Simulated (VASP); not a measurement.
# RaSe (P-6m2) in VASP: a series of runs

RaSe is run at these levels: PBE; tasks: single point.

All numbers are computed with VASP 6.6.1; they aren't measurements. Logs are shortened: lines on timing, memory, paths and dates and some standing lists are left out, and cuts for length are marked.

### Step 1. The cell of the first run

Symmetry: P-6m2, No. 187, hexagonal system. Conventional cell: a = 4.912 Å, b = 4.912 Å, c = 4.388 Å, α = 90.00°, β = 90.00°, γ = 120.00°. Within 4.7 Å of Ra (site symmetry -6m2) lie 6 Se at 3.59 Å and 2 Ra at 4.39 Å. Se (site symmetry -6m2) has 6 Ra at 3.59 Å and 2 Se at 4.39 Å within 4.7 Å.

### Step 2. Single point, PBE (45.85 Å³/atom)

INCAR

```
ALGO = Normal
EDIFF = 1E-6
ENCUT = 500
GGA = PE
GGA_COMPAT = False
ISIF = 2
ISMEAR = 0
LASPH = True
LCHARG = False
LREAL = False
LWAVE = False
NBANDS = 15
NELM = 120
PREC = Accurate
SIGMA = 0.05
```

KPOINTS

```
k-points
0
Gamma
  4 4 4
```

POSCAR

```
RaSe
1.0
    4.9119817641      0.0000000000      0.0000000000
   -2.4559908820      4.2539009906      0.0000000000
    0.0000000000      0.0000000000      4.3881626720
Ra Se
1 1
Direct
    0.0000000000      0.0000000000      0.0000000000
    0.6666666667      0.3333333333      0.5000000000
```

Potentials or basis: VASP PAW PBE potentials, release 64 (Ra_sv, Se).

Run with:

```
> cat potpaw_PBE.64/Ra_sv/POTCAR potpaw_PBE.64/Se/POTCAR > POTCAR
> mpirun -np 1 vasp_std > vasp.out
```

OUTCAR:

```text
EDIFF = 1E-6
   ENCUT = 500
   GGA = PE
   ISIF = 2
   ISMEAR = 0
   LASPH = True
   LREAL = False
   NELM = 120
   PREC = Accurate

 ion  position               nearest neighbor table
   1  0.000  0.000  0.000-
   2  0.667  0.333  0.500-

  LATTYP: Found a hexagonal cell.
 ALAT       =     4.9119817641
 C/A-ratio  =     0.8933589094

  Lattice vectors:

 A1 = (   4.9119817641,   0.0000000000,   0.0000000000)
 A2 = (  -2.4559908820,   4.2539009906,   0.0000000000)
 A3 = (   0.0000000000,   0.0000000000,   4.3881626720)

Analysis of symmetry for initial positions (statically):
=====================================================================
 Subroutine PRICEL returns:
 Original cell was already a primitive cell.

 Routine SETGRP: Setting up the symmetry group for a
 hexagonal supercell.

 Subroutine GETGRP returns: Found 12 space group operations
 (whereof 12 operations were pure point group operations)
 out of a pool of 24 trial point group operations.

The static configuration has the point symmetry D_3h.

Analysis of symmetry for dynamics (positions and initial velocities):
=====================================================================
 Subroutine PRICEL returns:
 Original cell was already a primitive cell.

 Routine SETGRP: Setting up the symmetry group for a
 hexagonal supercell.

 Subroutine GETGRP returns: Found 12 space group operations
 (whereof 12 operations were pure point group operations)
 out of a pool of 24 trial point group operations.

The dynamic configuration has the point symmetry D_3h.

 Subroutine INISYM returns: Found 12 space group operations
 (whereof 12 operations are pure point group operations),
 and found     1 'primitive' translations

----------------------------------------------------------------------------------------

                                     Primitive cell

  volume of cell :      91.6910

  direct lattice vectors                    reciprocal lattice vectors
     4.911981764  0.000000000  0.000000000     0.203583818  0.117539172  0.000000000
    -2.455990882  4.253900991  0.000000000     0.000000000  0.235078344  0.000000000
     0.000000000  0.000000000  4.388162672     0.000000000  0.000000000  0.227885809

  length of vectors
     4.911981764  4.911981764  4.388162672     0.235078344  0.235078344  0.227885809

  position of ions in fractional coordinates (direct lattice)
     0.000000000  0.000000000  0.000000000
[... 73 lines left out ...]
   POTIM  = 0.5000    time-step for ionic-motion
   TEBEG  =    0.0;   TEEND  =   0.0 temperature during run
   PSTRESS=    0.0 pullay stress
   NELECT =      16.0000    total number of electrons
   NUPDOWN=      -1.0000    fix difference up-down
   EMIN   =  10.00;   EMAX   =-10.00  energy-range for DOS
   EFERMI =   0.00;   METHOD = LEGACY
   ISMEAR =     0;   SIGMA  =   0.05  broadening in eV -4-tet -1-fermi 0-gaus
   EFERMI_NEDOS =   21; number of points for ismear=-14 and -15
   IALGO  =     38    algorithm
   IMIX   =      4    mixing-type and parameters
     AMIX     =   0.40;   BMIX     =  1.00
     AMIX_MAG =   1.60;   BMIX_MAG =  1.00
  volume/ion in A,a.u.               =      45.85       309.38
  Fermi-wavevector in a.u.,A,eV,Ry     =   0.914827  1.728773 11.386843  0.836909
  Thomas-Fermi vector in A             =   2.039499
   LORBIT       =      0    0 simple, 1 ext, 2 COOP (PROOUT), +10 PAW based schemes
   GGA     = PE    functional components
   LHFCALC =     F    Hartree Fock is set to
   AEXX    =    0.0000 exact exchange contribution
   IVDW    =     0    specifies the selected vdW correction
   LEPSILON=     F    determine dielectric tensor
   LRPA    =     F    only Hartree local field effects (RPA)
 non-spin polarized calculation
 Gauss-broadening in eV      SIGMA  =   0.05
  energy-cutoff  :      500.00
  volume of cell :       91.69
 maximum number of plane-waves:      2336
 NGX is ok and might be reduce to    36
   NGX = 17   NGY = 17   NGZ = 17

 number of electron      15.9999998 magnetization

 Free energy of the ion-electron system (eV)
  ---------------------------------------------------
  ext. energy  EPLUGINS =         0.00000000
  ---------------------------------------------------
  free energy    TOTEN  =        -8.31889722 eV

  energy without entropy =       -8.31889722  energy(sigma->0) =       -8.31889722

 E-fermi :   1.8329     XC(G=0):  -7.8199

 val. band max:        1.5319458736   @ k =   0.0000   0.0000   0.0000
 cond. band min:       2.9464284078   @ k =   0.0000   0.0000   0.0000
 fundamental gap:      1.4144825342
 Fermi energy:         1.8329103257

 k-point     1 :       0.0000    0.0000    0.0000
  band No.  band energies     occupation
      1     -27.7898      2.00000
      2      -9.4265      2.00000
      3      -9.4265      2.00000
      4      -9.2915      2.00000
      5      -9.2837      2.00000
      6       0.9051      2.00000
      7       0.9051      2.00000
      8       1.5319      2.00000
      9       2.9464      0.00000
     10       3.8084      0.00000
     11       6.5292      0.00000
     12       6.5292      0.00000
     13       7.6131      0.00000
     14       7.6131      0.00000
[... 185 lines left out ...]
      2      -9.8368      2.00000
      3      -9.5798      2.00000
      4      -9.4740      2.00000
      5      -8.9630      2.00000
      6       0.1475      2.00000
      7       0.2144      2.00000
      8       1.0583      2.00000
      9       4.6704      0.00000
     10       5.8049      0.00000
     11       6.9095      0.00000
     12       7.4748      0.00000
     13       7.9248      0.00000
     14       8.9362      0.00000
     15       9.0448      0.00000

------------------------ aborting loop because EDIFF is reached ----------------------------------------

  FORCE on cell =-STRESS in cart. coord.  units (eV):
  Direction    XX          YY          ZZ          XY          YZ          ZX
  --------------------------------------------------------------------------------------
  -------------------------------------------------------------------------------------
  Total       -1.8780594     -1.8780594     -1.6580077     -0.0000000     -0.0000000      0.0000000
  in kB      -32.8165611    -32.8165611    -28.9714541     -0.0000000     -0.0000000      0.0000000
  external PRESSURE =     -31.5348588 kB  Pullay stress =       0.0000000 kB

 VOLUME and BASIS-vectors are now :
 -----------------------------------------------------------------------------
  energy-cutoff  :      500.00
  volume of cell :       91.69
      direct lattice vectors                 reciprocal lattice vectors
     4.911981764  0.000000000  0.000000000     0.203583818  0.117539172  0.000000000
    -2.455990882  4.253900991  0.000000000     0.000000000  0.235078344  0.000000000
     0.000000000  0.000000000  4.388162672     0.000000000  0.000000000  0.227885809

 POSITION                                       TOTAL-FORCE (eV/Angst)
 -----------------------------------------------------------------------------------
      0.00000      0.00000      0.00000         0.000000      0.000000      0.000000
      2.45599      1.41797      2.19408        -0.000000      0.000000      0.000000
 -----------------------------------------------------------------------------------
    total drift:                               -0.000000      0.000000     -0.000000

  FREE ENERGIE OF THE ION-ELECTRON SYSTEM (eV)
  ---------------------------------------------------
  free  energy   TOTEN  =        -8.3188972187 eV

  energy  without entropy=       -8.3188972187  energy(sigma->0) =       -8.31889722
```

stdout:

```text
POSCAR found type information on POSCAR RaSe
 POSCAR found :  2 types and       2 ions
 scaLAPACK will be used
 LDA part: xc-table for (Slater+PW92), standard interpolation
 POSCAR, INCAR and KPOINTS ok, starting setup
 FFT: planning ... GRIDC
 FFT: planning ... GRID_SOFT
 FFT: planning ... GRID
 WAVECAR not read
 entering main loop
```

It took 34 s on 1 thread of Intel Xeon 8259CL, shared host; peak memory 0.2 GiB.

Results:

```
Free energy            : -8.3189 eV
Pressure               : -3.2 GPa
Band gap on the k mesh : 1.41 eV
```

Stress tensor (GPa, compression positive):
```
-3.28  0.00  0.00
 0.00 -3.28  0.00
 0.00  0.00 -2.90
```

Caveat: the cell stands under tension; spin-orbit coupling is left out, which moves the levels of the heavy elements.

### Step 3. Single point, PBE (48.26 Å³/atom)

This run uses another cell than the first one, of 48.26 Å³/atom.

INCAR

```
  PREC = Accurate
  ENCUT = 500
  EDIFF = 1E-6
  ISMEAR = 0
  SIGMA = 0.05
  LREAL = F
  LASPH = T
  NELM = 120
  ALGO = Normal
  ISIF = 2
  LWAVE = F
  LCHARG = F
  GGA = PE
  NBANDS = 15
  GGA_COMPAT = F
```

KPOINTS

```
regular mesh
0
Gamma
  4 4 4
```

POSCAR

```
RaSe
1.0
    4.9966877510      0.0000000000      0.0000000000
   -2.4983438755      4.3272585271      0.0000000000
    0.0000000000      0.0000000000      4.4638355201
Ra Se
1 1
Direct
    0.0000000000      0.0000000000      0.0000000000
    0.6666666667      0.3333333333      0.5000000000
```

Potentials or basis: VASP PAW PBE potentials, release 64 (Ra_sv, Se).

Run with:

```
> cat potpaw_PBE.64/Ra_sv/POTCAR potpaw_PBE.64/Se/POTCAR > POTCAR
> mpirun -np 1 vasp_std > vasp.out
```

OUTCAR:

```text
PREC = Accurate
   ENCUT = 500
   EDIFF = 1E-6
   ISMEAR = 0
   LREAL = F
   LASPH = T
   NELM = 120
   ISIF = 2
   GGA = PE

 ion  position               nearest neighbor table
   1  0.000  0.000  0.000-
   2  0.667  0.333  0.500-

  LATTYP: Found a hexagonal cell.
 ALAT       =     4.9966877510
 C/A-ratio  =     0.8933589095

  Lattice vectors:

 A1 = (   4.9966877510,   0.0000000000,   0.0000000000)
 A2 = (  -2.4983438755,   4.3272585271,   0.0000000000)
 A3 = (   0.0000000000,   0.0000000000,   4.4638355201)

Analysis of symmetry for initial positions (statically):
=====================================================================
 Subroutine PRICEL returns:
 Original cell was already a primitive cell.

 Routine SETGRP: Setting up the symmetry group for a
 hexagonal supercell.

 Subroutine GETGRP returns: Found 12 space group operations
 (whereof 12 operations were pure point group operations)
 out of a pool of 24 trial point group operations.

The static configuration has the point symmetry D_3h.

Analysis of symmetry for dynamics (positions and initial velocities):
=====================================================================
 Subroutine PRICEL returns:
 Original cell was already a primitive cell.

 Routine SETGRP: Setting up the symmetry group for a
 hexagonal supercell.

 Subroutine GETGRP returns: Found 12 space group operations
 (whereof 12 operations were pure point group operations)
 out of a pool of 24 trial point group operations.

The dynamic configuration has the point symmetry D_3h.

 Subroutine INISYM returns: Found 12 space group operations
 (whereof 12 operations are pure point group operations),
 and found     1 'primitive' translations

----------------------------------------------------------------------------------------

[... 105 lines left out ...]
   LHFCALC =     F    Hartree Fock is set to
   AEXX    =    0.0000 exact exchange contribution
   IVDW    =     0    specifies the selected vdW correction
   LEPSILON=     F    determine dielectric tensor
   LRPA    =     F    only Hartree local field effects (RPA)
 non-spin polarized calculation
 Gauss-broadening in eV      SIGMA  =   0.05
  energy-cutoff  :      500.00
  volume of cell :       96.52
 maximum number of plane-waves:      2468
   NGX = 19   NGY = 19   NGZ = 17

 number of electron      16.0000001 magnetization

 Free energy of the ion-electron system (eV)
  ---------------------------------------------------
  ext. energy  EPLUGINS =         0.00000000
  ---------------------------------------------------
  free energy    TOTEN  =        -8.21254236 eV

  energy without entropy =       -8.21254236  energy(sigma->0) =       -8.21254236

 E-fermi :   1.5573     XC(G=0):  -7.6214

 val. band max:        1.2708817916   @ k =   0.0000   0.0000   0.0000
 cond. band min:       2.5776394970   @ k =   0.0000   0.0000   0.0000
 fundamental gap:      1.3067577054
 Fermi energy:         1.5573442873

 k-point     1 :       0.0000    0.0000    0.0000
  band No.  band energies     occupation
      1     -28.1916      2.00000
      2      -9.8183      2.00000
      3      -9.8183      2.00000
      4      -9.6937      2.00000
      5      -9.4538      2.00000
      6       0.7064      2.00000
      7       0.7064      2.00000
      8       1.2709      2.00000
      9       2.5776      0.00000
     10       3.5793      0.00000
     11       6.1410      0.00000
     12       6.1410      0.00000
     13       7.1692      0.00000
     14       7.1692      0.00000
[... 185 lines left out ...]
      2     -10.1358      2.00000
      3      -9.9432      2.00000
      4      -9.8577      2.00000
      5      -9.1953      2.00000
      6       0.0103      2.00000
      7       0.0227      2.00000
      8       0.8112      2.00000
      9       4.3544      0.00000
     10       5.4356      0.00000
     11       6.4759      0.00000
     12       7.0373      0.00000
     13       7.4280      0.00000
     14       8.4478      0.00000
     15       8.5182      0.00000

------------------------ aborting loop because EDIFF is reached ----------------------------------------

  FORCE on cell =-STRESS in cart. coord.  units (eV):
  Direction    XX          YY          ZZ          XY          YZ          ZX
  --------------------------------------------------------------------------------------
  -------------------------------------------------------------------------------------
  Total       -2.3709544     -2.3709544     -2.2881569     -0.0000000      0.0000000      0.0000000
  in kB      -39.3577757    -39.3577757    -37.9833400     -0.0000000      0.0000000      0.0000000
  external PRESSURE =     -38.8996305 kB  Pullay stress =       0.0000000 kB

 VOLUME and BASIS-vectors are now :
 -----------------------------------------------------------------------------
  energy-cutoff  :      500.00
  volume of cell :       96.52
      direct lattice vectors                 reciprocal lattice vectors
     4.996687751  0.000000000  0.000000000     0.200132578  0.115546598  0.000000000
    -2.498343875  4.327258527  0.000000000     0.000000000  0.231093195  0.000000000
     0.000000000  0.000000000  4.463835520     0.000000000  0.000000000  0.224022591

 POSITION                                       TOTAL-FORCE (eV/Angst)
 -----------------------------------------------------------------------------------
      0.00000      0.00000      0.00000        -0.000000      0.000000      0.000000
      2.49834      1.44242      2.23192         0.000000     -0.000000      0.000000
 -----------------------------------------------------------------------------------
    total drift:                               -0.000000      0.000000      0.000000

  FREE ENERGIE OF THE ION-ELECTRON SYSTEM (eV)
  ---------------------------------------------------
  free  energy   TOTEN  =        -8.2125423587 eV

  energy  without entropy=       -8.2125423587  energy(sigma->0) =       -8.21254236
```

OSZICAR:

```text
N       E                     dE             d eps       ncg     rms          rms(c)
DAV:   1     0.105774809640E+03    0.10577E+03   -0.57383E+03   360   0.856E+02
DAV:   2     0.131662454947E+01   -0.10446E+03   -0.97134E+02   482   0.171E+02
DAV:   3    -0.861693592773E+01   -0.99336E+01   -0.98594E+01   514   0.579E+01
DAV:   4    -0.886402175735E+01   -0.24709E+00   -0.24686E+00   498   0.114E+01
DAV:   5    -0.887475078373E+01   -0.10729E-01   -0.10729E-01   618   0.186E+00    0.637E+00
DAV:   6    -0.823816298663E+01    0.63659E+00   -0.79249E-01   444   0.407E+00    0.449E+00
DAV:   7    -0.819724470327E+01    0.40918E-01   -0.31722E-01   487   0.276E+00    0.327E+00
DAV:   8    -0.821472193233E+01   -0.17477E-01   -0.66649E-02   442   0.143E+00    0.660E-01
DAV:   9    -0.821128175774E+01    0.34402E-02   -0.68705E-03   493   0.463E-01    0.127E-01
DAV:  10    -0.821230970759E+01   -0.10279E-02   -0.22007E-03   402   0.230E-01    0.166E-01
DAV:  11    -0.821249419395E+01   -0.18449E-03   -0.24666E-04   438   0.860E-02    0.564E-02
DAV:  12    -0.821251674375E+01   -0.22550E-04   -0.17862E-05   451   0.241E-02    0.278E-02
DAV:  13    -0.821254172401E+01   -0.24980E-04   -0.38026E-05   388   0.302E-02    0.364E-03
DAV:  14    -0.821254235868E+01   -0.63468E-06   -0.12812E-06   460   0.698E-03
   1 F= -.82125424E+01 E0= -.82125424E+01  d E =-.244794E-17
```

Run time: 31 s. Hardware: 1 thread of Intel Xeon 8259CL, shared host; peak memory 0.22 GiB.

What came out:

```yaml
Free_energy: -8.2125 eV
Pressure: -3.9 GPa
Band_gap_on_the_k_mesh: 1.31 eV
```

Stress tensor (GPa, compression positive):
```
-3.94  0.00  0.00
 0.00 -3.94  0.00
 0.00  0.00 -3.80
```

Caveat: the cell stands under tension; spin-orbit coupling is left out, which moves the levels of the heavy elements.

(Part 1 of 2 ends here.)
